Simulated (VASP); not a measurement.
Here is a VASP 6.6.1 calculation.

INCAR

```
  PREC = Accurate
  ENCUT = 500
  EDIFF = 1E-6
  ISMEAR = 0
  SIGMA = 0.01
  LREAL = F
  LASPH = T
  NELM = 120
  ALGO = Normal
  ISIF = 2
  LWAVE = F
  LCHARG = F
  GGA = PE
  NBANDS = 29
  GGA_COMPAT = F
```

The input KPOINTS:

```
regular mesh
0
Gamma
  6 6 6
```

File POSCAR:

```
KZnCl3
1.0
    4.9001150807      0.0000000000      0.0000000000
    0.0000000000      4.9001150807      0.0000000000
    0.0000000000      0.0000000000      4.9001150807
K Zn Cl
1 1 3
Direct
    0.0000000000      0.0000000000      0.0000000000
    0.5000000000      0.5000000000      0.5000000000
    0.5000000000      0.5000000000      0.0000000000
    0.5000000000      0.0000000000      0.5000000000
    0.0000000000      0.5000000000      0.5000000000
```

Potentials or basis: VASP PAW PBE potentials, release 64 (K_sv, Zn, Cl).

Run with:

```bash
$ cat potpaw_PBE.64/K_sv/POTCAR potpaw_PBE.64/Zn/POTCAR potpaw_PBE.64/Cl/POTCAR > POTCAR
$ mpirun -np 1 vasp_std > vasp.out
```

What does it give for the pressure?

1.6 GPa.

Predict the band gap on the k mesh.

1.62 eV (least direct gap 2.12 eV).

A k mesh can miss the band edges.

Cost: the PBE single point behind this (5 atoms in its input) took 47 s (wall time) on one MPI rank of Intel Xeon 8481C. The host was shared with other jobs.
